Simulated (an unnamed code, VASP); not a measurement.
FePt: VASP beside the unnamed code

```
Fe Pt
1.0
     3.05928    0.00000    3.05928
     0.00000    3.05928    3.05928
     0.00000    0.00000    6.11856
Fe Pt
2 2
Direct
  0.00000 0.00000 0.00000
  0.00000 0.00000 0.50000
  0.50000 0.50000 0.75000
  0.50000 0.50000 0.25000
```

Alike in both runs: task single point; functional PBE; k mesh 14 × 14 × 7; occupations gaussian, width 0.1 eV; collinear spin.

|  | VASP | unnamed code |
| --- | --- | --- |
| version | VASP 6.6.1 | unnamed code |
| potentials or method | VASP PAW PBE potentials, release 64 (Fe, Pt) | scalar-relativistic, plane waves, PAW |
| plane-wave cutoff (eV) | 520 | 420 |
| valence electrons in the cell | 36 | 68 |

|  | VASP | unnamed code | unnamed code less VASP |
| --- | --- | --- | --- |
| gap on the k mesh at the Fermi level (eV) | none | none | - |
| pressure (GPa) | -1.3 | -0.8 | +0.46 |
| net moment per atom (μB) | 0.00 | 0.00 | 0.000 |
| size of the moment on the site where the two differ most (μB) | 3.03 | 3.05 | +0.020 |

Site moments also hang on the region over which each program counts them. A gap of «none» marks a metal or a gap that the smearing closes. VASP's potentials hold 36 valence electrons a cell and the unnamed code's 68, so a difference there can come from the potentials and not from the codes.

Spin-orbit coupling is off throughout.

Cost of the runs:

- unnamed code: 17 s of wall time on 1 thread of an Intel Xeon 6975P-C (Granite Rapids), started by `dft run input.yaml --threads 1 --pin off --max-ram 2560MiB --backend cpu --events-out ev --progress --plain --runs-dir out`.

Each run was timed once on a host shared with other jobs, which can slow it. A run may also have computed things that aren't shown. The unnamed code was a development build.
